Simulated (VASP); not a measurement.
# WSe2 in VASP: single point with PBE

Aim: the single point of WSe2 with PBE.

All numbers are computed with VASP 6.6.1; they aren't measurements. Logs are shortened: lines on timing, memory, paths and dates and some standing lists are left out, and cuts for length are marked.

## 1. The cell of the first run

The cell holds a slab with vacuum, 12 atoms: a = 3.320 Å, b = 3.320 Å, c = 38.633 Å, α = 90.00°, β = 90.00°, γ = 120.00°.

## 2. Single point, PBE (atoms displaced along several vibrational modes)

Input file INCAR:

```
SYSTEM = WSe2
PREC = Accurate ; ENCUT = 520
EDIFF = 1E-6 ; ISMEAR = 0
SIGMA = 0.05 ; LREAL = .FALSE.
LASPH = .TRUE. ; NELM = 80
ALGO = Normal ; ISIF = 2
LWAVE = .FALSE. ; LCHARG = .FALSE.
GGA = PE ; NBANDS = 64
```

Input file KPOINTS:

```
Automatic mesh
0
G
  9 9 1
  0 0 0
```

Input file POSCAR:

```
WSe2
1.0
    3.3204748274      0.0000000000      0.0000000000
   -1.6602374137      2.8756155532      0.0000000000
    0.0000000000      0.0000000000     38.6329385217
W Se
4 8
Direct
    0.7109109927      0.3333333333      0.9016865481
    0.5582614933      0.3333333333      0.2952336216
    0.4417385067      0.6666666667      0.7047662378
    0.2890890073      0.6666666667      0.0983139643
    0.3775451584      0.6666666667      0.9434438469
    0.2249151044      0.6666666667      0.3386745282
    0.7750584349      0.3333333333      0.7482126213
    0.6223896714      0.3333333333      0.1417592119
    0.3776103286      0.6666666667      0.8599277421
    0.2249415651      0.6666666667      0.2517871470
    0.7750848956      0.3333333333      0.6613254230
    0.6224548416      0.3333333333      0.0548686141
```

Potentials or basis: VASP PAW PBE potentials, release 64 (W_sv, Se).

Launch:

```bash
$ cat potpaw_PBE.64/W_sv/POTCAR potpaw_PBE.64/Se/POTCAR > POTCAR
$ mpirun -np 1 vasp_std > vasp.out
```

OUTCAR:

```text
SYSTEM = WSe2
   PREC = Accurate
   ENCUT = 520
   EDIFF = 1E-6
   ISMEAR = 0
   LREAL = .FALSE.
   LASPH = .TRUE.
   NELM = 80
   ISIF = 2
   GGA = PE

 ion  position               nearest neighbor table
   1  0.711  0.333  0.902-   5 2.51   9 2.51   5 2.51   9 2.51   5 2.51   9 2.51
   2  0.558  0.333  0.295-   6 2.55   6 2.55   6 2.55  10 2.55  10 2.55  10 2.55
   3  0.442  0.667  0.705-  11 2.55  11 2.55  11 2.55   7 2.55   7 2.55   7 2.55
   4  0.289  0.667  0.098-   8 2.55  12 2.55   8 2.55  12 2.55   8 2.55  12 2.55
   5  0.378  0.667  0.943-   1 2.51   1 2.51   1 2.51
   6  0.225  0.667  0.339-   2 2.55   2 2.55   2 2.55
   7  0.775  0.333  0.748-   3 2.55   3 2.55   3 2.55
   8  0.622  0.333  0.142-   4 2.55   4 2.55   4 2.55
   9  0.378  0.667  0.860-   1 2.51   1 2.51   1 2.51
  10  0.225  0.667  0.252-   2 2.55   2 2.55   2 2.55
  11  0.775  0.333  0.661-   3 2.55   3 2.55   3 2.55
  12  0.622  0.333  0.055-   4 2.55   4 2.55   4 2.55

  LATTYP: Found a hexagonal cell.
 ALAT       =     3.3204748274
 C/A-ratio  =    11.6347632582

  Lattice vectors:

 A1 = (   3.3204748274,   0.0000000000,   0.0000000000)
 A2 = (  -1.6602374137,   2.8756155532,   0.0000000000)
 A3 = (   0.0000000000,   0.0000000000,  38.6329385217)

Analysis of symmetry for initial positions (statically):
=====================================================================
 Subroutine PRICEL returns:
 Original cell was already a primitive cell.

 Routine SETGRP: Setting up the symmetry group for a
 hexagonal supercell.

 Subroutine GETGRP returns: Found  1 space group operations
 (whereof  1 operations were pure point group operations)
 out of a pool of 24 trial point group operations.

The static configuration has the point symmetry C_1 .

Analysis of symmetry for dynamics (positions and initial velocities):
=====================================================================
 Subroutine PRICEL returns:
 Original cell was already a primitive cell.

 Routine SETGRP: Setting up the symmetry group for a
 hexagonal supercell.

 Subroutine GETGRP returns: Found  1 space group operations
 (whereof  1 operations were pure point group operations)
 out of a pool of 24 trial point group operations.

The dynamic configuration has the point symmetry C_1 .

 Subroutine INISYM returns: Found  1 space group operations
 (whereof  1 operations are pure point group operations),
 and found     1 'primitive' translations

----------------------------------------------------------------------------------------

                                     Primitive cell

  volume of cell :     368.8831

  direct lattice vectors                    reciprocal lattice vectors
     3.320474827  0.000000000  0.000000000     0.301161747  0.173875816  0.000000000
    -1.660237414  2.875615553  0.000000000     0.000000000  0.347751631  0.000000000
     0.000000000  0.000000000 38.632938522     0.000000000  0.000000000  0.025884648

  length of vectors
     3.320474827  3.320474827 38.632938522     0.347751631  0.347751631  0.025884648

  position of ions in fractional coordinates (direct lattice)
     0.710910993  0.333333333  0.901686548
     0.558261493  0.333333333  0.295233622
     0.441738507  0.666666667  0.704766238
     0.289089007  0.666666667  0.098313964
     0.377545158  0.666666667  0.943443847
     0.224915104  0.666666667  0.338674528
     0.775058435  0.333333333  0.748212621
     0.622389671  0.333333333  0.141759212
     0.377610329  0.666666667  0.859927742
     0.224941565  0.666666667  0.251787147
     0.775084896  0.333333333  0.661325423
     0.622454842  0.333333333  0.054868614

  ion indices of the primitive-cell ions
   primitive index   ion index
                 1           1
                 2           2
                 3           3
                 4           4
                 5           5
                 6           6
                 7           7
                 8           8
                 9           9
                10          10
                11          11
                12          12

----------------------------------------------------------------------------------------

 KPOINTS: Automatic mesh

Automatic generation of k-mesh.
 Grid dimensions read from file:
 generate k-points for:    9    9    1

 Generating k-lattice:

  Cartesian coordinates                     Fractional coordinates (reciprocal lattice)
     0.033462416  0.019319535  0.000000000     0.111111111  0.000000000  0.000000000
     0.000000000  0.038639070  0.000000000     0.000000000  0.111111111  0.000000000
     0.000000000  0.000000000  0.025884648     0.000000000  0.000000000  1.000000000

  Length of vectors
     0.038639070  0.038639070  0.025884648

  Shift w.r.t. Gamma in fractional coordinates (k-lattice)
     0.000000000  0.000000000  0.000000000

 Subroutine IBZKPT returns following result:
 ===========================================

 Found     41 irreducible k-points:

 Following reciprocal coordinates:
            Coordinates               Weight
  0.000000  0.000000  0.000000      1.000000
  0.111111  0.000000  0.000000      2.000000
  0.000000  0.111111  0.000000      2.000000
 -0.111111  0.111111  0.000000      2.000000
  0.222222 -0.000000  0.000000      2.000000
  0.000000  0.222222  0.000000      2.000000
[... 16 lines left out ...]
  0.333333  0.111111  0.000000      2.000000
 -0.111111  0.444444  0.000000      2.000000
 [... further k-points ...]
   k-points           NKPTS =     41   k-points in BZ     NKDIM =     41   number of bands    NBANDS=     64
   number of dos      NEDOS =    301   number of ions     NIONS =     12
   total plane-waves  NPLWV = 225792
   dimension x,y,z NGX =    28 NGY =   28 NGZ =  288
   dimension x,y,z NGXF=    56 NGYF=   56 NGZF=  576
   ions per type =               4   8
   NGX,Y,Z   is equivalent  to a cutoff of  14.02, 14.02, 12.39 a.u.
   NGXF,Y,Z  is equivalent  to a cutoff of  28.04, 28.04, 24.79 a.u.
 SYSTEM =  WSe2
   PREC   = accura    normal or accurate (medium, high low for compatibility)
   ISTART =      0    job   : 0-new  1-cont  2-samecut
   ICHARG =      2    charge: 1-file 2-atom 10-const
   ISPIN  =      1    spin polarized calculation?
   LNONCOLLINEAR =      F non collinear calculations
   LSORBIT =      F    spin-orbit coupling
   LASPH  =      T    aspherical Exc in radial PAW
   ENCUT  =  520.0 eV  38.22 Ry    6.18 a.u.   6.17  6.17 71.83*2*pi/ulx,y,z
   NELM   =     80;   NELMIN=  2; NELMDL= -5     # of ELM steps
   EDIFF  = 0.1E-05   stopping-criterion for ELM
   LREAL  =      F    real-space projection
   EDIFFG = 0.1E-04   stopping-criterion for IOM
   NSW    =      0    number of steps for IOM
   IBRION =     -1    ionic relax: 0-MD 1-quasi-New 2-CG
   NFREE  =      0    steps in history (QN), initial steepest desc. (CG)
   ISIF   =      2    stress and relaxation
   ISYM   =      2    0-nonsym 1-usesym 2-fastsym
   POTIM  = 0.5000    time-step for ionic-motion
   TEBEG  =    0.0;   TEEND  =   0.0 temperature during run
   PSTRESS=    0.0 pullay stress
   NELECT =     104.0000    total number of electrons
   NUPDOWN=      -1.0000    fix difference up-down
   EMIN   =  10.00;   EMAX   =-10.00  energy-range for DOS
   EFERMI =   0.00;   METHOD = LEGACY
   ISMEAR =     0;   SIGMA  =   0.05  broadening in eV -4-tet -1-fermi 0-gaus
   EFERMI_NEDOS =   21; number of points for ismear=-14 and -15
   IALGO  =     38    algorithm
   IMIX   =      4    mixing-type and parameters
     AMIX     =   0.40;   BMIX     =  1.00
     AMIX_MAG =   1.60;   BMIX_MAG =  1.00
  volume/ion in A,a.u.               =      30.74       207.45
  Fermi-wavevector in a.u.,A,eV,Ry     =   1.073469  2.028563 15.678492  1.152337
  Thomas-Fermi vector in A             =   2.209270
   LORBIT       =      0    0 simple, 1 ext, 2 COOP (PROOUT), +10 PAW based schemes
   GGA     = PE    functional components
   LHFCALC =     F    Hartree Fock is set to
   AEXX    =    0.0000 exact exchange contribution
   IVDW    =     0    specifies the selected vdW correction
   LEPSILON=     F    determine dielectric tensor
   LRPA    =     F    only Hartree local field effects (RPA)
 non-spin polarized calculation
 Gauss-broadening in eV      SIGMA  =   0.05
  energy-cutoff  :      520.00
  volume of cell :      368.88
 maximum number of plane-waves:      9990
 NGX is ok and might be reduce to    28
   NGX = 13   NGY = 13   NGZ =143

 number of electron     103.9999999 magnetization

 Free energy of the ion-electron system (eV)
  ---------------------------------------------------
  ext. energy  EPLUGINS =         0.00000000
  ---------------------------------------------------
  free energy    TOTEN  =       -86.42523060 eV

  energy without entropy =      -86.42523060  energy(sigma->0) =      -86.42523060

 E-fermi :   2.6191     XC(G=0):  -7.6761

 val. band max:        2.2187933667   @ k =   0.3333   0.3333   0.0000
 cond. band min:       3.4848052521   @ k =   0.3333   0.3333   0.0000
 fundamental gap:      1.2660118854
 Fermi energy:         2.6191307726

 k-point     1 :       0.0000    0.0000    0.0000
  band No.  band energies     occupation
      1     -71.8843      2.00000
      2     -71.8737      2.00000
      3     -71.8735      2.00000
      4     -71.8735      2.00000
      5     -36.1270      2.00000
      6     -36.0930      2.00000
[... 56 lines left out ...]
     63       5.2756      0.00000
     64       5.2780      0.00000

 k-point     2 :       0.1111    0.0000    0.0000
  band No.  band energies     occupation
      1     -71.8832      2.00000
      2     -71.8727      2.00000
      3     -71.8725      2.00000
      4     -71.8724      2.00000
      5     -36.1219      2.00000
      6     -36.0883      2.00000
[... 1530 lines left out ...]
     63       5.5573      0.00000
     64       5.6692      0.00000

 [... further k-points ...]

------------------------ aborting loop because EDIFF is reached ----------------------------------------

  FORCE on cell =-STRESS in cart. coord.  units (eV):
  Direction    XX          YY          ZZ          XY          YZ          ZX
  --------------------------------------------------------------------------------------
  -------------------------------------------------------------------------------------
  Total        1.9100363      1.9109663      4.4524904      0.0002327      0.0001068      0.0289425
  in kB        8.2958986      8.2999383     19.3385905      0.0010106      0.0004637      0.1257063
  external PRESSURE =      11.9781425 kB  Pullay stress =       0.0000000 kB

 VOLUME and BASIS-vectors are now :
 -----------------------------------------------------------------------------
  energy-cutoff  :      520.00
  volume of cell :      368.88
      direct lattice vectors                 reciprocal lattice vectors
     3.320474827  0.000000000  0.000000000     0.301161747  0.173875816  0.000000000
    -1.660237414  2.875615553  0.000000000     0.000000000  0.347751631  0.000000000
     0.000000000  0.000000000 38.632938522     0.000000000  0.000000000  0.025884648

 POSITION                                       TOTAL-FORCE (eV/Angst)
 -----------------------------------------------------------------------------------
      1.80715      0.95854     34.83480        -0.000192      0.000176     -0.000907
      1.30028      0.95854     11.40574         0.000611      0.000060      0.000341
      0.35996      1.91708     27.22719        -0.000546     -0.000053     -0.000114
     -0.14691      1.91708      3.79816         0.000149     -0.000189     -0.000289
      0.14680      1.91708     36.44801         0.000180      0.000114      1.255578
     -0.36000      1.91708     13.08399         0.000232      0.000016      0.043211
      2.02015      0.95854     28.90565        -0.000082     -0.000000      0.042399
      1.51322      0.95854      5.47657         0.000114     -0.000082      0.042608
      0.14702      1.91708     33.22154        -0.000371      0.000069     -1.255042
     -0.35991      1.91708      9.72728         0.000215      0.000013     -0.042112
      2.02024      0.95854     25.54894        -0.000240     -0.000017     -0.043240
      1.51343      0.95854      2.11974        -0.000068     -0.000107     -0.042432
 -----------------------------------------------------------------------------------
    total drift:                               -0.000006     -0.000001     -0.000011

  FREE ENERGIE OF THE ION-ELECTRON SYSTEM (eV)
  ---------------------------------------------------
  free  energy   TOTEN  =       -86.4252306007 eV

  energy  without entropy=      -86.4252306007  energy(sigma->0) =      -86.42523060
```

It took 52 min on 1 thread of Oxide Virtual Turin-like, shared host; peak memory 0.95 GiB.

Results:

| Item | Value |
| --- | --- |
| Free energy | -86.4252 eV |
| Largest force | 1.256 eV/Å |
| Band gap on the k mesh | 1.27 eV |

Forces on the atoms (eV/Å):
```
W    0.000  0.000 -0.001
W    0.001  0.000  0.000
W   -0.001  0.000  0.000
W    0.000  0.000  0.000
Se   0.000  0.000  1.256
Se   0.000  0.000  0.043
Se   0.000  0.000  0.042
Se   0.000  0.000  0.043
Se   0.000  0.000 -1.255
Se   0.000  0.000 -0.042
Se   0.000  0.000 -0.043
Se   0.000  0.000 -0.042
```

Caveat: the cell differs from its parent crystal (atoms displaced along several vibrational modes); there is no dipole correction, which matters where the two faces differ; spin-orbit coupling is left out, which moves the levels of the heavy elements.
